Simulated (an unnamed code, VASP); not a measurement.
# Two plane-wave programs on MgSi23O47

```xyz
71
Lattice="10.0416 0.0000 0.0000 -5.0208 8.6963 0.0000 0.0000 0.0000 11.0185" Properties=species:S:1:pos:R:3 pbc="T T T"
Si   -1.1262    2.1526    1.8159
Si    1.4024    2.3249   -0.0076
Si    2.2912    0.1744    3.5588
Si   -1.1689    2.0305    7.4736
Si    2.3531   -0.0283    9.2071
Si   -3.6750    6.3376    1.9428
Si   -1.0880    6.6288    0.0204
Si   -0.9574    5.1090    2.7625
Si   -3.8087    6.3932    7.3787
Si   -1.4015    6.8077    5.4427
Si   -0.1984    4.2589    9.1935
Si    3.8918    2.0373    1.8182
Si    6.3965    2.1529   -0.0289
Si    7.4923    0.1002    3.7146
Si    3.9915    1.9822    7.4185
Si    6.4240    2.2326    5.6660
Si    7.3882   -0.1274    9.1637
Si    1.3960    6.6334    1.7176
Si    3.9230    6.5276   -0.0230
Si    4.9435    4.2436    3.7864
Si    1.1192    6.3736    7.2693
Si    3.6971    6.5272    5.5141
Si    5.0047    4.2300    9.2448
O    -1.2723    3.5445    2.6953
O     0.3498    1.9760    1.1877
O     1.3210    1.3440    3.9568
O     2.8566    2.5869    0.6773
O     3.4094    0.6073    2.4262
O    -1.2725    3.1616    8.6902
O     0.9318    3.6674   10.2139
O     0.3249    1.8615    7.0325
O     1.4466    1.0793    9.9672
O     3.1800    2.5840    6.2114
O     3.4058    0.5945    8.1434
O    -3.5648    7.5960    2.9035
O    -1.8892    8.2289    4.8419
O    -1.9405    6.0030    1.4932
O    -1.3445    5.7399    4.1759
O     0.3720    7.1079    0.5252
O     0.5940    5.3571    2.3765
O    -3.6242    7.5665    8.4918
O    -1.8976    7.8680   10.4494
O    -2.4392    6.1923    6.5253
O    -1.0664    5.3614   10.0651
O     0.0560    6.9356    6.1540
O     0.5236    5.0201    7.9475
O     4.0383    3.1733    2.9788
O     5.8526    3.5992    4.9599
O     5.3498    1.7781    1.1529
O     6.4887    1.1133    4.4710
O     7.8846    2.3116    0.5841
O     8.5334    0.8907    2.7472
O     4.0850    3.0489    8.6681
O     6.0195    3.6038   10.3568
O     5.5269    1.6627    6.8985
O     6.4044    0.9247    9.9258
O     7.9067    2.5518    6.2398
O     8.2608    0.6157    8.0397
O     1.5406    7.8078    2.8049
O     3.3148    7.9211    4.7810
O     2.8432    6.1636    1.1594
O     3.9629    5.3968    4.3711
O     5.4318    6.6704    0.6610
O     5.9760    4.9662    2.6920
O     1.4125    7.4396    8.4661
O     3.3999    7.8774   10.2579
O     2.4897    6.0098    6.4742
O     4.0024    5.3154    9.9384
O     5.0312    6.8159    6.3800
O     5.8968    4.9811    8.1074
Mg    1.4765    2.1493    5.6327
```

Alike in both runs: task single point; functional r2SCAN; k mesh 1 × 1 × 1; occupations fermi-dirac, width 0.01 eV; no spin polarisation.

|  | VASP | unnamed code |
| --- | --- | --- |
| version | VASP 6.6.1 | unnamed code |
| potentials or method | VASP PAW PBE potentials, release 64 (Si, O, Mg), cutoff 580 eV | plane-wave PAW DFT |
| valence electrons in the cell | 376 | 384 |

|  | VASP | unnamed code | unnamed code less VASP |
| --- | --- | --- | --- |
| gap on the k mesh at the Fermi level (eV) | 4.62 | 4.64 | +0.025 |
| rms of the force components (eV/Å) | 0.139 | 0.140 | +0.0007 |

VASP's potentials were made for PBE, not for r2SCAN. VASP's potentials hold 376 valence electrons a cell and the unnamed code's 384, so a difference there can come from the potentials and not from the codes.

How long it took:

- unnamed code: 5.2 s of wall time on 1 NVIDIA H100 GPU, with 4 threads of an AMD EPYC 7R13 (Zen 3).

Each run was timed once on a host shared with other jobs, which can slow it. A run may also have computed things that aren't shown. The unnamed code was a development build.
